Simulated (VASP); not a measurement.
# Sn4Se3 (R-3m) in VASP: a series of runs

Runs on Sn4Se3. Level: PBE. Tasks: single point.

Program: VASP 6.6.1. These are calculated values, not measurements. Logs are shortened: lines on timing, memory, paths and dates and some standing lists are left out, and cuts for length are marked.

### 1 The cell of the first run

The structure is trigonal, space group R-3m (No. 166). Conventional cell: a = 6.607 Å, b = 6.607 Å, c = 15.441 Å, α = 90.00°, β = 90.00°, γ = 120.00°. Sn (site symmetry -3m) has 6 Sn at 3.20 Å and 6 Se at 3.30 Å within 4.2 Å. Within 4.2 Å of Sn (site symmetry 2/m) lie 6 Sn at 3.20 to 3.30 Å and 4 Se at 3.20 Å. Se (site symmetry 2/m) has 6 Sn at 3.20 to 3.30 Å and 4 Se at 3.30 Å within 4.2 Å.

The cell was built from a structure type or drawn by symmetry, and may not be a known phase.

### 2 Single point, PBE

Input file INCAR:

```
  PREC = Accurate
  ENCUT = 500
  EDIFF = 1E-6
  ISMEAR = 0
  SIGMA = 0.2
  LREAL = F
  LASPH = T
  NELM = 120
  ALGO = Normal
  ISIF = 2
  LWAVE = F
  LCHARG = F
  GGA = PE
  NBANDS = 46
  GGA_COMPAT = F
```

Input file KPOINTS:

```
regular mesh
0
Gamma
  3 3 3
```

Input file POSCAR:

```
Sn4Se3
1.0
    3.3036012709      1.9073350831      5.1468730642
   -3.3036012709      1.9073350831      5.1468730642
    0.0000000000     -3.8146701661      5.1468730642
Sn Se
4 3
Direct
    0.5000000000      0.5000000000      0.5000000000
    0.5000000000      0.5000000000      0.0000000000
    0.0000000000      0.5000000000      0.5000000000
    0.5000000000      0.0000000000      0.5000000000
    0.0000000000      0.0000000000      0.5000000000
    0.5000000000      0.0000000000      0.0000000000
    0.0000000000      0.5000000000      0.0000000000
```

Potentials or basis: VASP PAW PBE potentials, release 64 (Sn_d, Se).

Launch:

```sh
$ cat potpaw_PBE.64/Sn_d/POTCAR potpaw_PBE.64/Se/POTCAR > POTCAR
$ mpirun -np 1 vasp_std > vasp.out
```

OUTCAR:

```text
PREC = Accurate
   ENCUT = 500
   EDIFF = 1E-6
   ISMEAR = 0
   LREAL = F
   LASPH = T
   NELM = 120
   ISIF = 2
   GGA = PE

 ion  position               nearest neighbor table
   1  0.500  0.500  0.500-   2 3.20   2 3.20   4 3.20   3 3.20   4 3.20   3 3.20
   2  0.500  0.500  0.000-   1 3.20   1 3.20   7 3.20   6 3.20   6 3.20   7 3.20   4 3.30   3 3.30
                             3 3.30   4 3.30
   3  0.000  0.500  0.500-   7 3.20   7 3.20   1 3.20   5 3.20   5 3.20   1 3.20   4 3.30   4 3.30
                             2 3.30   2 3.30
   4  0.500  0.000  0.500-   6 3.20   6 3.20   1 3.20   5 3.20   1 3.20   5 3.20   3 3.30   3 3.30
                             2 3.30   2 3.30
   5  0.000  0.000  0.500-   3 3.20   4 3.20   3 3.20   4 3.20
   6  0.500  0.000  0.000-   4 3.20   4 3.20   2 3.20   2 3.20
   7  0.000  0.500  0.000-   3 3.20   3 3.20   2 3.20   2 3.20

  LATTYP: Found a trigonal (rhomboedric) cell.
 ALAT       =     6.4064038911
 COS(alpha) =     0.4681653681

  Lattice vectors:

 A1 = (   3.3036012709,   1.9073350831,   5.1468730642)
 A2 = (  -3.3036012709,   1.9073350831,   5.1468730642)
 A3 = (   0.0000000000,  -3.8146701661,   5.1468730642)

Analysis of symmetry for initial positions (statically):
=====================================================================
 Subroutine PRICEL returns:
 Original cell was already a primitive cell.

 Routine SETGRP: Setting up the symmetry group for a
 trigonal (rhombohedral) supercell.

 Subroutine GETGRP returns: Found 12 space group operations
 (whereof 12 operations were pure point group operations)
 out of a pool of 12 trial point group operations.

The static configuration has the point symmetry D_3d.

Analysis of symmetry for dynamics (positions and initial velocities):
=====================================================================
 Subroutine PRICEL returns:
 Original cell was already a primitive cell.

 Routine SETGRP: Setting up the symmetry group for a
 trigonal (rhombohedral) supercell.

 Subroutine GETGRP returns: Found 12 space group operations
 (whereof 12 operations were pure point group operations)
 out of a pool of 12 trial point group operations.

The dynamic configuration has the point symmetry D_3d.

 Subroutine INISYM returns: Found 12 space group operations
 (whereof 12 operations are pure point group operations),
 and found     1 'primitive' translations

----------------------------------------------------------------------------------------

                                     Primitive cell

  volume of cell :     194.5850

  direct lattice vectors                    reciprocal lattice vectors
     3.303601271  1.907335083  5.146873064     0.151349984  0.087381954  0.064764242
    -3.303601271  1.907335083  5.146873064    -0.151349984  0.087381954  0.064764242
     0.000000000 -3.814670166  5.146873064     0.000000000 -0.174763908  0.064764242

  length of vectors
     6.406403891  6.406403891  6.406403891     0.186378193  0.186378193  0.186378193

  position of ions in fractional coordinates (direct lattice)
     0.500000000  0.500000000  0.500000000
     0.500000000  0.500000000  0.000000000
     0.000000000  0.500000000  0.500000000
     0.500000000  0.000000000  0.500000000
     0.000000000  0.000000000  0.500000000
     0.500000000  0.000000000  0.000000000
     0.000000000  0.500000000  0.000000000

  ion indices of the primitive-cell ions
   primitive index   ion index
                 1           1
                 2           2
                 3           3
                 4           4
                 5           5
                 6           6
                 7           7

----------------------------------------------------------------------------------------

 KPOINTS: regular mesh

Automatic generation of k-mesh.
 Grid dimensions read from file:
 generate k-points for:    3    3    3

 Generating k-lattice:

  Cartesian coordinates                     Fractional coordinates (reciprocal lattice)
     0.050449995  0.029127318  0.021588081     0.333333333  0.000000000  0.000000000
    -0.050449995  0.029127318  0.021588081     0.000000000  0.333333333  0.000000000
     0.000000000 -0.058254636  0.021588081     0.000000000  0.000000000  0.333333333

  Length of vectors
     0.062126064  0.062126064  0.062126064

  Shift w.r.t. Gamma in fractional coordinates (k-lattice)
     0.000000000  0.000000000  0.000000000

 Subroutine IBZKPT returns following result:
 ===========================================

 Found      6 irreducible k-points:

 Following reciprocal coordinates:
            Coordinates               Weight
  0.000000  0.000000  0.000000      1.000000
  0.333333 -0.000000  0.000000      6.000000
  0.333333  0.333333  0.000000      6.000000
 -0.333333  0.333333  0.000000      6.000000
  0.333333  0.333333  0.333333      2.000000
 -0.333333  0.333333  0.333333      6.000000
   k-points           NKPTS =      6   k-points in BZ     NKDIM =      6   number of bands    NBANDS=     46
   number of dos      NEDOS =    301   number of ions     NIONS =      7
   total plane-waves  NPLWV = 110592
   dimension x,y,z NGX =    48 NGY =   48 NGZ =   48
   dimension x,y,z NGXF=    96 NGYF=   96 NGZF=   96
   ions per type =               4   3
   NGX,Y,Z   is equivalent  to a cutoff of  12.46, 12.46, 12.46 a.u.
   NGXF,Y,Z  is equivalent  to a cutoff of  24.91, 24.91, 24.91 a.u.
 SYSTEM =  unknown system
   PREC   = accura    normal or accurate (medium, high low for compatibility)
   ISTART =      0    job   : 0-new  1-cont  2-samecut
   ICHARG =      2    charge: 1-file 2-atom 10-const
   ISPIN  =      1    spin polarized calculation?
   LNONCOLLINEAR =      F non collinear calculations
   LSORBIT =      F    spin-orbit coupling
   LASPH  =      T    aspherical Exc in radial PAW
   ENCUT  =  500.0 eV  36.75 Ry    6.06 a.u.  11.68 11.68 11.68*2*pi/ulx,y,z
   NELM   =    120;   NELMIN=  2; NELMDL= -5     # of ELM steps
   EDIFF  = 0.1E-05   stopping-criterion for ELM
   LREAL  =      F    real-space projection
   EDIFFG = 0.1E-04   stopping-criterion for IOM
   NSW    =      0    number of steps for IOM
   IBRION =     -1    ionic relax: 0-MD 1-quasi-New 2-CG
   NFREE  =      0    steps in history (QN), initial steepest desc. (CG)
   ISIF   =      2    stress and relaxation
   ISYM   =      2    0-nonsym 1-usesym 2-fastsym
   POTIM  = 0.5000    time-step for ionic-motion
   TEBEG  =    0.0;   TEEND  =   0.0 temperature during run
   PSTRESS=    0.0 pullay stress
   NELECT =      74.0000    total number of electrons
   NUPDOWN=      -1.0000    fix difference up-down
   EMIN   =  10.00;   EMAX   =-10.00  energy-range for DOS
   EFERMI =   0.00;   METHOD = LEGACY
   ISMEAR =     0;   SIGMA  =   0.20  broadening in eV -4-tet -1-fermi 0-gaus
   EFERMI_NEDOS =   21; number of points for ismear=-14 and -15
   IALGO  =     38    algorithm
   IMIX   =      4    mixing-type and parameters
     AMIX     =   0.40;   BMIX     =  1.00
     AMIX_MAG =   1.60;   BMIX_MAG =  1.00
  volume/ion in A,a.u.               =      27.80       187.59
  Fermi-wavevector in a.u.,A,eV,Ry     =   1.186084  2.241375 19.140627  1.406796
  Thomas-Fermi vector in A             =   2.322265
   LORBIT       =      0    0 simple, 1 ext, 2 COOP (PROOUT), +10 PAW based schemes
   GGA     = PE    functional components
   LHFCALC =     F    Hartree Fock is set to
   AEXX    =    0.0000 exact exchange contribution
   IVDW    =     0    specifies the selected vdW correction
   LEPSILON=     F    determine dielectric tensor
   LRPA    =     F    only Hartree local field effects (RPA)
 non-spin polarized calculation
 Gauss-broadening in eV      SIGMA  =   0.20
  energy-cutoff  :      500.00
  volume of cell :      194.58
 maximum number of plane-waves:      4946
   NGX = 23   NGY = 23   NGZ = 23

 number of electron      73.9999990 magnetization

 Free energy of the ion-electron system (eV)
  ---------------------------------------------------
  ext. energy  EPLUGINS =         0.00000000
  ---------------------------------------------------
  free energy    TOTEN  =       -24.86937545 eV

  energy without entropy =      -24.77802197  energy(sigma->0) =      -24.82369871

 E-fermi :   5.6422     XC(G=0):  -9.6167

 val. band max:        5.5286164726   @ k =   0.3333  -0.0000   0.0000
 cond. band min:       5.6665756701   @ k =   0.3333   0.3333   0.3333
 fundamental gap:      0.1379591975
 Fermi energy:         5.6421768067

 k-point     1 :       0.0000    0.0000    0.0000
  band No.  band energies     occupation
      1     -16.2334      2.00000
      2     -16.2334      2.00000
      3     -16.2133      2.00000
      4     -16.1857      2.00000
      5     -16.1857      2.00000
      6     -16.0838      2.00000
[... 38 lines left out ...]
     45      10.8695      0.00000
     46      11.1645      0.00000

 k-point     2 :       0.3333   -0.0000    0.0000
  band No.  band energies     occupation
      1     -16.2327      2.00000
      2     -16.2178      2.00000
      3     -16.1897      2.00000
      4     -16.1778      2.00000
      5     -16.1776      2.00000
      6     -16.0819      2.00000
[... 38 lines left out ...]
     45       9.7308      0.00000
     46      10.3014      0.00000

 k-point     3 :       0.3333    0.3333    0.0000
  band No.  band energies     occupation
      1     -16.2253      2.00000
      2     -16.1926      2.00000
      3     -16.1783      2.00000
      4     -16.1767      2.00000
      5     -16.1691      2.00000
      6     -16.0841      2.00000
[... 38 lines left out ...]
     45       9.7512      0.00000
     46       9.9206      0.00000

 k-point     4 :      -0.3333    0.3333    0.0000
  band No.  band energies     occupation
      1     -16.2249      2.00000
      2     -16.1947      2.00000
      3     -16.1776      2.00000
      4     -16.1775      2.00000
      5     -16.1647      2.00000
      6     -16.0630      2.00000
[... 38 lines left out ...]
     45       9.1925      0.00000
     46       9.2111      0.00000

 k-point     5 :       0.3333    0.3333    0.3333
  band No.  band energies     occupation
      1     -16.1929      2.00000
      2     -16.1929      2.00000
      3     -16.1708      2.00000
      4     -16.1708      2.00000
      5     -16.1652      2.00000
      6     -16.0865      2.00000
[... 38 lines left out ...]
     45       9.6880      0.00000
     46       9.9900      0.00000

 k-point     6 :      -0.3333    0.3333    0.3333
  band No.  band energies     occupation
      1     -16.1956      2.00000
      2     -16.1928      2.00000
      3     -16.1716      2.00000
      4     -16.1693      2.00000
      5     -16.1571      2.00000
      6     -16.0848      2.00000
[... 38 lines left out ...]
     45       8.7526      0.00000
     46       8.9520      0.00000

------------------------ aborting loop because EDIFF is reached ----------------------------------------

  FORCE on cell =-STRESS in cart. coord.  units (eV):
  Direction    XX          YY          ZZ          XY          YZ          ZX
  --------------------------------------------------------------------------------------
  -------------------------------------------------------------------------------------
  Total       -0.2073025     -0.2073025     -0.1331233      0.0000000     -0.0000000      0.0000000
  in kB       -1.7068908     -1.7068908     -1.0961127      0.0000000     -0.0000000      0.0000000
  external PRESSURE =      -1.5032981 kB  Pullay stress =       0.0000000 kB

 VOLUME and BASIS-vectors are now :
 -----------------------------------------------------------------------------
  energy-cutoff  :      500.00
  volume of cell :      194.58
      direct lattice vectors                 reciprocal lattice vectors
     3.303601271  1.907335083  5.146873064     0.151349984  0.087381954  0.064764242
    -3.303601271  1.907335083  5.146873064    -0.151349984  0.087381954  0.064764242
     0.000000000 -3.814670166  5.146873064     0.000000000 -0.174763908  0.064764242

 POSITION                                       TOTAL-FORCE (eV/Angst)
 -----------------------------------------------------------------------------------
      0.00000      0.00000      7.72031         0.000000     -0.000000     -0.000000
      0.00000      1.90734      5.14687         0.000000      0.000000      0.000000
     -1.65180     -0.95367      5.14687        -0.000000      0.000000     -0.000000
      1.65180     -0.95367      5.14687        -0.000000     -0.000000      0.000000
      0.00000     -1.90734      2.57344        -0.000000      0.000000     -0.000000
      1.65180      0.95367      2.57344        -0.000000      0.000000     -0.000000
     -1.65180      0.95367      2.57344        -0.000000     -0.000000     -0.000000
 -----------------------------------------------------------------------------------
    total drift:                                0.000000      0.000000     -0.000000

  FREE ENERGIE OF THE ION-ELECTRON SYSTEM (eV)
  ---------------------------------------------------
  free  energy   TOTEN  =       -24.8693754526 eV

  energy  without entropy=      -24.7780219690  energy(sigma->0) =      -24.82369871
```

It took 46 s on 1 thread of AMD EPYC 9R45 (Zen 5), shared host; peak memory 0.3 GiB.

What came out:

- Free energy: -24.8694 eV
- Pressure: -0.2 GPa
- Band gap on the k mesh: zero (bands 37 and 38 overlap by 0.58 eV)

Levels at points of the mesh, in eV from the Fermi level:
```
           k point  band 35  band 36  band 37  band 38  band 39  band 40
(0.00, 0.00, 0.00)    -0.65     0.36     0.36     1.43     1.43     2.26
```

Caveat: the k points lie up to 0.39 Å⁻¹ apart, too coarse for converged energies and pressures of a metal; semilocal functionals underestimate gaps, so a narrow gap can read as zero; spin-orbit coupling is left out, which moves the levels of the heavy elements.

### 3 Single point, PBE

This run uses another cell than the first one, of 28.27 Å³/atom.

Input file INCAR:

```
SYSTEM = Sn4Se3
ALGO = Normal ; EDIFF = 1E-6
ENCUT = 500 ; GGA = PE
GGA_COMPAT = .FALSE. ; ISIF = 2
ISMEAR = 0 ; LASPH = .TRUE.
LCHARG = .FALSE. ; LREAL = .FALSE.
LWAVE = .FALSE. ; NBANDS = 46
NELM = 120 ; PREC = Accurate
SIGMA = 0.2
```

Input file KPOINTS:

```
k-points
0
G
  3 3 3
  0 0 0
```

Input file POSCAR:

```
Sn4Se3
1.0
    3.4860332403      2.0126622277      4.7014914361
   -3.4860332403      2.0126622277      4.7014914361
    0.0000000000     -4.0253244613      4.7014914336
Sn Se
4 3
Direct
    0.0000000000      0.0000000000      0.5000000000
    0.5000000000      0.0000000000      0.0000000000
    0.0000000000      0.5000000000      0.0000000000
    0.5000000000      0.5000000000      0.5000000000
    0.0000000000      0.0000000000      0.0000000000
    0.6902187735      0.6902187735      0.6902187735
    0.3097812265      0.3097812265      0.3097812265
```

Potentials or basis: VASP PAW PBE potentials, release 64 (Sn_d, Se).

Launch:

```sh
$ cat potpaw_PBE.64/Sn_d/POTCAR potpaw_PBE.64/Se/POTCAR > POTCAR
$ mpirun -np 1 vasp_std > vasp.out
```

It took 43 s on 1 thread of AMD EPYC 9R45 (Zen 5), shared host; peak memory 0.3 GiB.

It converged, with:

| Quantity | Value |
| --- | --- |
| Free energy | -26.7070 eV |
| Pressure | 0.6 GPa |
| Largest force | 0.038 eV/Å |
| Band gap on the k mesh | zero (bands 37 and 38 overlap by 0.08 eV) |

Forces in eV/Å, atoms in the order of the input:
```
Sn   0.000  0.000  0.000
Sn   0.000  0.000  0.000
Sn   0.000  0.000  0.000
Sn   0.000  0.000  0.000
Se   0.000  0.000  0.000
Se   0.000  0.000 -0.038
Se   0.000  0.000  0.038
```

Stress tensor (GPa, compression positive):
```
0.71 0.00 0.00
0.00 0.71 0.00
0.00 0.00 0.35
```

Levels at points of the mesh, in eV from the Fermi level:
```csv
k point,band 33,band 34,band 35,band 36,band 37,band 38,band 39,band 40,band 41,band 42
"(0.00, 0.00, 0.00)",-2.74,-1.55,-1.55,-1.10,-1.10,0.71,1.92,3.48,4.45,4.48
```

Caveat: the k points lie up to 0.38 Å⁻¹ apart; semilocal functionals underestimate gaps, so a narrow gap can read as zero; spin-orbit coupling is left out, which moves the levels of the heavy elements.

### 4 Single point, PBE

This run uses another cell than the first one, of 29.84 Å³/atom.

Input file INCAR:

```
  PREC = Accurate
  ENCUT = 500
  EDIFF = 1E-6
  ISMEAR = 0
  SIGMA = 0.1
  LREAL = False
  LASPH = True
  NELM = 120
  ALGO = Normal
  ISIF = 2
  LWAVE = False
  LCHARG = True
  GGA = PE
  LELF = True
  LVHAR = True
  NBANDS = 46
  GGA_COMPAT = False
```

Input file KPOINTS:

```
Automatic mesh
0
Gamma
  3 3 3
```

Input file POSCAR:

```
Sn4Se3
1.0
    3.9953683695      2.3067270037      3.7779864417
   -3.9953683695      2.3067270037      3.7779864417
    0.0000000000     -4.6134540073      3.7779864417
Sn Se
4 3
Direct
    0.0000000000      0.0000000000      0.5000000000
    0.5000000000      0.0000000000      0.0000000000
    0.0000000000      0.5000000000      0.0000000000
    0.5000000000      0.5000000000      0.5000000000
    0.5000000000      0.5000000000      0.0000000000
    0.0000000000      0.5000000000      0.5000000000
    0.5000000000      0.0000000000      0.5000000000
```

Launch:

```sh
$ cat potpaw_PBE.64/Sn_d/POTCAR potpaw_PBE.64/Se/POTCAR > POTCAR
$ mpirun -np 1 vasp_std > vasp.out
```

Wall time 43 s (1 thread of AMD EPYC 9R45 (Zen 5), shared host); peak memory 0.3 GiB.

Results (log left out):

```yaml
Free_energy: -27.5805 eV
Pressure: 0.0 GPa
```

Stress tensor (GPa, compression positive):
```
 0.03  0.00  0.00
 0.00  0.03  0.00
 0.00  0.00 -0.21
```

Levels at points of the mesh, in eV from the Fermi level:
| k point | band 33 | band 34 | band 35 | band 36 | band 37 | band 38 | band 39 | band 40 | band 41 | band 42 |
| --- | --- | --- | --- | --- | --- | --- | --- | --- | --- | --- |
| (0.00, 0.00, 0.00) | -3.82 | -3.43 | -2.67 | -2.67 | 0.02 | 1.71 | 1.71 | 3.11 | 3.26 | 3.26 |

Caveat: spin-orbit coupling is left out, which moves the levels of the heavy elements.

[end of part 1 of 2]
